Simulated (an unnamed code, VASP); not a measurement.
Two plane-wave programs on Ta2Si2O

```
Ta Si O
1.0
     1.70371    0.98364    7.14411
    -1.70371    0.98364    7.14411
     0.00000   -1.96728    7.14411
Ta Si O
2 2 1
Cartesian
  0.0000 0.0000 15.6391
  0.0000 0.0000 5.7932
  0.0000 0.0000 2.9405
  0.0000 0.0000 18.4918
  0.0000 0.0000 0.0000
```

Alike in both runs: functional PBE; k mesh 12 × 12 × 12; occupations gaussian, width 0.1 eV; no spin polarisation.

The unnamed code relaxed the structure, and its values are those at the end. VASP's run is a single point on that final structure, the one shown.

|  | VASP | unnamed code |
| --- | --- | --- |
| version | VASP 6.6.1 | unnamed code |
| potentials or method | VASP PAW PBE potentials, release 64 (Ta_pv, Si, O) | scalar-relativistic, plane waves, PAW |
| plane-wave cutoff (eV) | 520 | 420 |
| valence electrons in the cell | 36 | 40 |

|  | VASP | unnamed code | unnamed code less VASP |
| --- | --- | --- | --- |
| gap on the k mesh at the Fermi level (eV) | none | none | - |
| pressure (GPa) | 0.1 | 0.0 | -0.09 |
| rms of the force components (eV/Å) | 0.012 | 0.001 | -0.0111 |

A gap of «none» marks a metal or a gap that the smearing closes. With one functional, cell and mesh, what is left measures potentials, basis and numerics. VASP's potentials hold 36 valence electrons a cell and the unnamed code's 40, so a difference there can come from the potentials and not from the codes.

Neither program's run includes spin-orbit coupling.

Run times:

- unnamed code: 54 s of wall time on 1 thread of an Intel Xeon 6975P-C (Granite Rapids), started by `dft run input.yaml --threads 1 --pin off --max-ram 2560MiB --backend cpu --events-out ev --progress --plain --runs-dir out`.

Each run was timed once on a host shared with other jobs, which can slow it. The unnamed code's time covers its whole relaxation, of 5 steps. The unnamed code was a development build.
